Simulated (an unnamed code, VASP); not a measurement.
This is a calculation of CsBr for the unnamed code.

input.yaml

```yaml
crystal:
  lattice:
    - [4.32562222, 0.0, 0.0]
    - [0.0, 4.32562222, 0.0]
    - [0.0, 0.0, 4.32562222]
  atoms:
    - { symbol: Cs, position: [0.013541, -0.002752, 0.001184] }
    - { symbol: Br, position: [0.507335, 0.499789, 0.497194] }
kpoints:
  mp_grid: { grid: [6, 6, 6] }
scf:
  occupations: { method: fermi_dirac, width: 0.05 }
hamiltonian:
  xc: pbesol
  pseudopotentials: { kind: all_electron, lapw: { basis_error: 0.001 } }
output:
  forces: true
  stress: true
  eigenvalues: true
  populations: true
```

Potentials or basis: all-electron LAPW, scalar-relativistic.

Command:

```bash
$ dft run input.yaml --threads 1 --pin off --max-ram 3072MiB --backend cpu --events-out ev --progress --plain --runs-dir out
```

Q: Translate it to VASP 6.6.1. Potentials there: VASP PAW PBE potentials, release 64 (Cs_sv, Br).

A: As run (the cutoff follows the program's own potentials):

File INCAR:

```
ALGO     = Normal         # electronic algorithm
EDIFF    = 1E-6           # SCF threshold, eV
ENCUT    = 500            # plane-wave cutoff, eV
GGA      = PS             # functional
GGA_COMPAT= False        
ISIF     = 2              # what is computed and relaxed
ISMEAR   = -1             # smearing method
LASPH    = True           # aspherical terms in the spheres
LCHARG   = False          # write CHGCAR
LREAL    = False          # projectors in reciprocal space
LWAVE    = False          # write WAVECAR
NBANDS   = 15             # bands
NELM     = 120            # most SCF steps
PREC     = Accurate       # precision mode
SIGMA    = 0.05           # smearing width, eV
```

KPOINTS

```
k-points
0
Gamma
  6 6 6
```

The input POSCAR:

```
CsBr
1.0
    4.3256222200      0.0000000000      0.0000000000
    0.0000000000      4.3256222200      0.0000000000
    0.0000000000      0.0000000000      4.3256222200
Cs Br
1 1
Direct
    0.0135410000     -0.0027520000      0.0011840000
    0.5073350000      0.4997890000      0.4971940000
```

Potentials or basis: VASP PAW PBE potentials, release 64 (Cs_sv, Br).

Run with:

```sh
$ cat potpaw_PBE.64/Cs_sv/POTCAR potpaw_PBE.64/Br/POTCAR > POTCAR
$ mpirun -np 1 vasp_std > vasp.out
```

Both were run:

|  | VASP | unnamed code | unnamed code less VASP |
| --- | --- | --- | --- |
| gap on the k mesh at the Fermi level (eV) | 4.22 | 4.24 | +0.013 |
| least direct gap on the mesh (eV) | 4.23 | 4.24 | +0.009 |
| pressure (GPa) | -0.7 | -0.8 | -0.05 |
| rms of the force components (eV/Å) | 0.012 | 0.011 | -0.0004 |

VASP's potentials were made for PBE, not for PBEsol. Atom by atom the forces differ by 0.000 eV/Å (rms over components). The unnamed code ran all-electron here, and VASP with PAW potentials.

Neither program's run includes spin-orbit coupling.

How long it took:

|  | unnamed code | VASP |
| --- | --- | --- |
| wall time | 58 s | not given |
| run on | 1 thread | 1 core |
| processor | Arm Neoverse N1 | Intel Xeon 6975P-C (Granite Rapids) |
| launch command | `dft run input.yaml --threads 1 --pin off --max-ram 3072MiB --backend cpu --events-out ev --progress --plain --runs-dir out` | `mpirun -np 1 vasp_std > vasp.out` |

Each run was timed once on a host shared with other jobs, which can slow it. A run may also have computed things that aren't shown. The unnamed code was a development build. These times show the scale of the cost.
